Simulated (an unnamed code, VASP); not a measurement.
## One calculation of TiSi, two programs

The input INCAR:

```
PREC = Accurate
ENCUT = 520
EDIFF = 1E-6
ISMEAR = 0
SIGMA = 0.1
LREAL = F
LASPH = T
NELM = 80
ALGO = Normal
ISIF = 2
LWAVE = F
LCHARG = F
GGA = PS
NBANDS = 15
```

Contents of KPOINTS:

```
regular mesh
0
Gamma
  2 2 2
```

The input POSCAR:

```
TiSi
1.0
    1.8095908619     -2.0951344723     -0.0054632412
    1.8308888469      2.1134006668     -0.0030200312
   -0.0088839883      0.0021943956      3.7788288131
Ti Si
1 1
Direct
    0.4914330599      0.5029933751     -0.0152611325
   -0.0332980432     -0.0074852665      0.4997889997
```

Input for the unnamed code:

```yaml
crystal:
  lattice:
    - [1.8095908619, -2.0951344723, -0.0054632412]
    - [1.8308888469, 2.1134006668, -0.0030200312]
    - [-0.0088839883, 0.0021943956, 3.7788288131]
  atoms:
    - { symbol: Ti, position: [0.4914330599, 0.5029933751, -0.0152611325] }
    - { symbol: Si, position: [-0.0332980432, -0.0074852665, 0.4997889997] }
basis:
  ecutwfc: 420
kpoints:
  mp_grid: { grid: [2, 2, 2] }
hamiltonian:
  xc: pbesol
scf:
  occupations: { method: gaussian, width: 0.1 }
output:
  forces: true
  stress: true
  eigenvalues: true
```

Change from the starting cell: kmesh displaced: [2, 2, 2] Gamma-centred.

Alike in both runs: task single point; functional PBEsol; k mesh 2 × 2 × 2; occupations gaussian, width 0.1 eV; no spin polarisation.

|  | VASP | unnamed code |
| --- | --- | --- |
| version | VASP 6.6.1 | unnamed code |
| potentials or method | VASP PAW PBE potentials, release 64 (Ti_sv, Si), cutoff 520 eV | scalar-relativistic, plane waves, PAW |
| valence electrons in the cell | 16 | 16 |

|  | VASP | unnamed code | unnamed code less VASP |
| --- | --- | --- | --- |
| gap on the k mesh at the Fermi level (eV) | none | none | - |
| pressure (GPa) | -4.8 | -4.8 | -0.02 |
| traceless stress, the component that is largest in VASP (GPa) | 15.38 | 15.35 | -0.035 |
| rms of the force components (eV/Å) | 0.456 | 0.456 | +0.0004 |

VASP's potentials were made for PBE, not for PBEsol. Atom by atom the forces differ by 0.001 eV/Å (rms over components). A gap of «none» marks a metal or a gap that the smearing closes.

The k mesh is coarse, so the values compare programs but aren't converged.
